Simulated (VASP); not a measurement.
# AlH3O3 (P-1) in VASP: single point with PBE+D3(BJ)

Aim: the single point of AlH3O3 with PBE+D3(BJ).

Everything below comes from runs of VASP 6.6.1. Logs are shortened: lines on timing, memory, paths and dates and some standing lists are left out, and cuts for length are marked.

### Step 1. The cell of the first run

The typed cell holds 14 atoms: a = 4.993 Å, b = 5.059 Å, c = 5.326 Å, α = 109.48°, β = 97.77°, γ = 119.48°.

### Step 2. Single point, PBE+D3(BJ)

INCAR reads:

```
SYSTEM = AlH3O3
ALGO = Fast
EDIFF = 1E-6
ENCUT = 520
GGA = PE
ISIF = 2
ISMEAR = 0
IVDW = 12
LASPH = .TRUE.
LCHARG = .FALSE.
LREAL = .FALSE.
LWAVE = .FALSE.
NBANDS = 37
NELM = 100
PREC = Accurate
SIGMA = 0.02
```

KPOINTS reads:

```
k-points
0
G
  6 6 4
  0 0 0
```

POSCAR reads:

```
AlH3O3
1.0
    4.9931638461     -0.0233622194      0.0421235139
   -2.4678051712      4.4123899546     -0.1734833742
   -0.7706254122     -2.2804904281      4.7507048267
Al H O
2 6 6
Direct
    0.1707321723      0.3356983809      0.0023898505
    0.8292678277      0.6643016191      0.9976101495
    0.5708086824      0.8888425150      0.7945534532
    0.0922969221      0.6595538236      0.4229977672
    0.4291913176      0.1111574850      0.2054465468
    0.9077030779      0.3404461764      0.5770022328
    0.6691873845      0.7909329070      0.4237088379
    0.3308126155      0.2090670930      0.5762911621
    0.2377521121      0.1169034747      0.2148977822
    0.0392204285      0.5085913726      0.7771459187
    0.9607795715      0.4914086274      0.2228540813
    0.4033464624      0.2411069063      0.7731549627
    0.7622478879      0.8830965253      0.7851022178
    0.5966535376      0.7588930937      0.2268450373
```

Potentials or basis: VASP PAW PBE potentials, release 64 (Al, H, O).

Run with:

```sh
$ cat potpaw_PBE.64/Al/POTCAR potpaw_PBE.64/H/POTCAR potpaw_PBE.64/O/POTCAR > POTCAR
$ mpirun -np 1 vasp_std > vasp.out
```

OUTCAR:

```text
SYSTEM = AlH3O3
   EDIFF = 1E-6
   ENCUT = 520
   GGA = PE
   ISIF = 2
   ISMEAR = 0
   IVDW = 12
   LASPH = .TRUE.
   LREAL = .FALSE.
   NELM = 100
   PREC = Accurate
 IVDW          = 12

 ion  position               nearest neighbor table
   1  0.171  0.336  0.002-  12 1.90  11 1.90  14 1.91  10 1.92   9 1.93  13 1.93   2 2.87   2 2.91
                             2 2.94
   2  0.829  0.664  0.998-  14 1.90  10 1.90  12 1.91  11 1.92  13 1.93   9 1.93   1 2.87   1 2.91
                             1 2.94
   3  0.571  0.889  0.795-  13 0.98
   4  0.092  0.660  0.423-  11 0.97
   5  0.429  0.111  0.205-   9 0.98
   6  0.908  0.340  0.577-  10 0.97
   7  0.669  0.791  0.424-  14 0.99
   8  0.331  0.209  0.576-  12 0.99
   9  0.238  0.117  0.215-   5 0.98   1 1.93   2 1.93
  10  0.039  0.509  0.777-   6 0.97   2 1.90   1 1.92
  11  0.961  0.491  0.223-   4 0.97   1 1.90   2 1.92
  12  0.403  0.241  0.773-   8 0.99   1 1.90   2 1.91
  13  0.762  0.883  0.785-   3 0.98   2 1.93   1 1.93
  14  0.597  0.759  0.227-   7 0.99   2 1.90   1 1.91

  LATTYP: Found a triclinic cell.
 ALAT       =     4.9933961767
 B/A-ratio  =     1.5575201656
 C/A-ratio  =     2.1432312675
 COS(alpha) =     0.0002165904
 COS(beta)  =     0.6319705047
 COS(gamma) =     0.7346031110

  Lattice vectors:

 A1 = (  -4.9931638461,   0.0233622194,  -0.0421235139)
 A2 = (  -5.7637892583,  -2.2571282087,   4.7085813128)
 A3 = (  -6.6903436051,   6.7162426021,  -4.9663117148)

Analysis of symmetry for initial positions (statically):
=====================================================================
 Subroutine PRICEL returns:
 Original cell was already a primitive cell.

 Routine SETGRP: Setting up the symmetry group for a
 triclinic supercell.

 Subroutine GETGRP returns: Found  2 space group operations
 (whereof  2 operations were pure point group operations)
 out of a pool of  2 trial point group operations.

The static configuration has the point symmetry S_2 .

Analysis of symmetry for dynamics (positions and initial velocities):
=====================================================================
 Subroutine PRICEL returns:
 Original cell was already a primitive cell.

 Routine SETGRP: Setting up the symmetry group for a
 triclinic supercell.

 Subroutine GETGRP returns: Found  2 space group operations
 (whereof  2 operations were pure point group operations)
 out of a pool of  2 trial point group operations.

The dynamic configuration has the point symmetry S_2 .

 Subroutine INISYM returns: Found  2 space group operations
 (whereof  2 operations are pure point group operations),
 and found     1 'primitive' translations

----------------------------------------------------------------------------------------

                                     Primitive cell

  volume of cell :     102.7944

  direct lattice vectors                    reciprocal lattice vectors
     4.993163846 -0.023362219  0.042123514     0.200072605  0.115351706  0.087826861
    -2.467805171  4.412389955 -0.173483374     0.000145190  0.231077944  0.110948364
    -0.770625412 -2.280490428  4.750704827    -0.001768700  0.007415565  0.213767884

  length of vectors
     4.993396177  5.058591104  5.325757830     0.247080191  0.256332941  0.213903781

  position of ions in fractional coordinates (direct lattice)
     0.170732172  0.335698381  0.002389851
     0.829267828  0.664301619  0.997610149
     0.570808682  0.888842515  0.794553453
     0.092296922  0.659553824  0.422997767
     0.429191318  0.111157485  0.205446547
     0.907703078  0.340446176  0.577002233
     0.669187384  0.790932907  0.423708838
     0.330812616  0.209067093  0.576291162
     0.237752112  0.116903475  0.214897782
     0.039220429  0.508591373  0.777145919
     0.960779571  0.491408627  0.222854081
     0.403346462  0.241106906  0.773154963
     0.762247888  0.883096525  0.785102218
     0.596653538  0.758893094  0.226845037

  ion indices of the primitive-cell ions
   primitive index   ion index
                 1           1
                 2           2
                 3           3
                 4           4
                 5           5
                 6           6
                 7           7
                 8           8
                 9           9
                10          10
                11          11
                12          12
                13          13
                14          14

----------------------------------------------------------------------------------------

 KPOINTS: k-points

Automatic generation of k-mesh.
 Grid dimensions read from file:
 generate k-points for:    6    6    4

 Generating k-lattice:

  Cartesian coordinates                     Fractional coordinates (reciprocal lattice)
     0.033345434  0.019225284  0.014637810     0.166666667  0.000000000  0.000000000
     0.000024198  0.038512991  0.018491394     0.000000000  0.166666667  0.000000000
    -0.000442175  0.001853891  0.053441971    -0.000000000  0.000000000  0.250000000

  Length of vectors
     0.041180032  0.042722157  0.053475945

  Shift w.r.t. Gamma in fractional coordinates (k-lattice)
     0.000000000  0.000000000  0.000000000

 Subroutine IBZKPT returns following result:
 ===========================================

 Found     76 irreducible k-points:

 Following reciprocal coordinates:
            Coordinates               Weight
  0.000000  0.000000  0.000000      1.000000
  0.166667 -0.000000 -0.000000      2.000000
  0.333333 -0.000000  0.000000      2.000000
  0.500000 -0.000000 -0.000000      1.000000
  0.000000  0.166667 -0.000000      2.000000
  0.166667  0.166667  0.000000      2.000000
[... 16 lines left out ...]
  0.333333 -0.000000  0.250000      2.000000
  0.500000 -0.000000  0.250000      2.000000
 [... further k-points ...]
   k-points           NKPTS =     76   k-points in BZ     NKDIM =     76   number of bands    NBANDS=     37
   number of dos      NEDOS =    301   number of ions     NIONS =     14
   total plane-waves  NPLWV =  64000
   dimension x,y,z NGX =    40 NGY =   40 NGZ =   40
   dimension x,y,z NGXF=    80 NGYF=   80 NGZF=   80
   ions per type =               2   6   6
   NGX,Y,Z   is equivalent  to a cutoff of  13.32, 13.15, 12.49 a.u.
   NGXF,Y,Z  is equivalent  to a cutoff of  26.63, 26.29, 24.97 a.u.
 SYSTEM =  AlH3O3
   PREC   = accura    normal or accurate (medium, high low for compatibility)
   ISTART =      0    job   : 0-new  1-cont  2-samecut
   ICHARG =      2    charge: 1-file 2-atom 10-const
   ISPIN  =      1    spin polarized calculation?
   LNONCOLLINEAR =      F non collinear calculations
   LSORBIT =      F    spin-orbit coupling
   LASPH  =      T    aspherical Exc in radial PAW
   ENCUT  =  520.0 eV  38.22 Ry    6.18 a.u.   9.28  9.41  9.90*2*pi/ulx,y,z
   NELM   =    100;   NELMIN=  2; NELMDL= -5     # of ELM steps
   EDIFF  = 0.1E-05   stopping-criterion for ELM
   LREAL  =      F    real-space projection
   EDIFFG = 0.1E-04   stopping-criterion for IOM
   NSW    =      0    number of steps for IOM
   IBRION =     -1    ionic relax: 0-MD 1-quasi-New 2-CG
   NFREE  =      0    steps in history (QN), initial steepest desc. (CG)
   ISIF   =      2    stress and relaxation
   ISYM   =      2    0-nonsym 1-usesym 2-fastsym
   POTIM  = 0.5000    time-step for ionic-motion
   TEBEG  =    0.0;   TEEND  =   0.0 temperature during run
   PSTRESS=    0.0 pullay stress
   NELECT =      48.0000    total number of electrons
   NUPDOWN=      -1.0000    fix difference up-down
   EMIN   =  10.00;   EMAX   =-10.00  energy-range for DOS
   EFERMI =   0.00;   METHOD = LEGACY
   ISMEAR =     0;   SIGMA  =   0.02  broadening in eV -4-tet -1-fermi 0-gaus
   EFERMI_NEDOS =   21; number of points for ismear=-14 and -15
   IALGO  =     68    algorithm
   IMIX   =      4    mixing-type and parameters
     AMIX     =   0.40;   BMIX     =  1.00
     AMIX_MAG =   1.60;   BMIX_MAG =  1.00
  volume/ion in A,a.u.               =       7.34        49.55
  Fermi-wavevector in a.u.,A,eV,Ry     =   1.270083  2.400109 21.947710  1.613111
  Thomas-Fermi vector in A             =   2.403090
   LORBIT       =      0    0 simple, 1 ext, 2 COOP (PROOUT), +10 PAW based schemes
   GGA     = PE    functional components
   LHFCALC =     F    Hartree Fock is set to
   AEXX    =    0.0000 exact exchange contribution
   IVDW    =    12    specifies the selected vdW correction
   LEPSILON=     F    determine dielectric tensor
   LRPA    =     F    only Hartree local field effects (RPA)
 non-spin polarized calculation
 RMM-DIIS sequential band-by-band and
 Gauss-broadening in eV      SIGMA  =   0.02
  energy-cutoff  :      520.00
  volume of cell :      102.79
 maximum number of plane-waves:      2787
 NGX is ok and might be reduce to    40
   NGX = 19   NGY = 19   NGZ = 19

 number of electron      48.0000006 magnetization

 Free energy of the ion-electron system (eV)
  ---------------------------------------------------
  ext. energy  EPLUGINS =         0.00000000
  ---------------------------------------------------
  free energy    TOTEN  =       -81.80256237 eV

  energy without entropy =      -81.80256237  energy(sigma->0) =      -81.80256237

 E-fermi :   1.7055     XC(G=0):  -9.9966

 val. band max:        1.5601624569   @ k =   0.0000   0.0000   0.0000
 cond. band min:       6.7443033507   @ k =   0.0000   0.0000   0.0000
 fundamental gap:      5.1841408938
 Fermi energy:         1.7054636329

 k-point     1 :       0.0000    0.0000    0.0000
  band No.  band energies     occupation
      1     -17.7031      2.00000
      2     -16.2977      2.00000
      3     -16.2233      2.00000
      4     -16.0036      2.00000
      5     -15.8287      2.00000
      6     -15.6411      2.00000
[... 28 lines left out ...]
     35      14.3421      0.00000
     36      14.9464      0.00000
[... 866 lines left out ...]
      6     -15.6671      2.00000
[... 28 lines left out ...]
     35      14.8874      0.00000
     36      15.0458      0.00000

 [... further k-points ...]

 [bands above 36 left out]

------------------------ aborting loop because EDIFF is reached ----------------------------------------

 Edisp (eV)   -1.49575

 E8    (eV) :    -0.4488

  FORCE on cell =-STRESS in cart. coord.  units (eV):
  Direction    XX          YY          ZZ          XY          YZ          ZX
  --------------------------------------------------------------------------------------
  -------------------------------------------------------------------------------------
  Total      -0.02273    -0.25577     0.12046    -0.01104    -0.01936     0.07578
  in kB      -0.35427    -3.98642     1.87751    -0.17206    -0.30176     1.18110
  external pressure =       -0.82 kB  Pullay stress =        0.00 kB

 VOLUME and BASIS-vectors are now :
 -----------------------------------------------------------------------------
  energy-cutoff  :      520.00
  volume of cell :      102.79
      direct lattice vectors                 reciprocal lattice vectors
     4.993163846 -0.023362219  0.042123514     0.200072605  0.115351706  0.087826861
    -2.467805171  4.412389955 -0.173483374     0.000145190  0.231077944  0.110948364
    -0.770625412 -2.280490428  4.750704827    -0.001768700  0.007415565  0.213767884

 POSITION                                       TOTAL-FORCE (eV/Angst)
 -----------------------------------------------------------------------------------
      0.02221      1.47179     -0.03969        -0.005314     -0.014187      0.004660
      1.73252      0.63674      4.65904         0.005314      0.014187     -0.004660
      0.04435      2.09661      3.64453        -0.105144     -0.001234     -0.006312
     -1.49277      1.94341      1.89900         0.003534      0.019299      0.104099
      1.71039      0.01192      0.97481         0.105144      0.001234      0.006312
      3.24750      0.16513      2.72034        -0.003534     -0.019299     -0.104099
      1.06297      2.50801      1.90389         0.007241     -0.016123      0.091386
      0.69176     -0.39947      2.71545        -0.007241      0.016123     -0.091386
      0.73303      0.02020      1.01065        -0.087812     -0.001885     -0.008902
     -1.65816      0.47091      3.60541        -0.000936      0.007950      0.086446
      3.41289      1.63762      1.01393         0.000936     -0.007950     -0.086446
      0.82316     -0.70874      3.64819        -0.000208     -0.003781      0.072572
      1.02170      2.08834      3.60869         0.087812      0.001885      0.008902
      0.93158      2.81728      0.97115         0.000208      0.003781     -0.072572
 -----------------------------------------------------------------------------------
    total drift:                               -0.000000      0.000000     -0.000000

  FREE ENERGIE OF THE ION-ELECTRON SYSTEM (eV)
  ---------------------------------------------------
  free  energy   TOTEN  =       -83.2983161354 eV

  energy  without entropy=      -83.2983161354  energy(sigma->0) =      -83.29831614
```

Wall time 3.9 min (1 thread of AMD EPYC 9R45 (Zen 5), shared host); peak memory 0.37 GiB.

Results:

```yaml
Free_energy: -83.2983 eV
Pressure: -0.1 GPa
Largest_force: 0.106 eV/Å
Band_gap_on_the_k_mesh: 5.18 eV
Dispersion_energy_per_atom: -0.107 eV
```

Forces on the atoms (eV/Å):
```
Al  -0.005 -0.014  0.005
Al   0.005  0.014 -0.005
H   -0.105 -0.001 -0.006
H    0.004  0.019  0.104
H    0.105  0.001  0.006
H   -0.004 -0.019 -0.104
H    0.007 -0.016  0.091
H   -0.007  0.016 -0.091
O   -0.088 -0.002 -0.009
O   -0.001  0.008  0.086
O    0.001 -0.008 -0.086
O    0.000 -0.004  0.073
O    0.088  0.002  0.009
O    0.000  0.004 -0.073
```

A k mesh can miss the band edges.
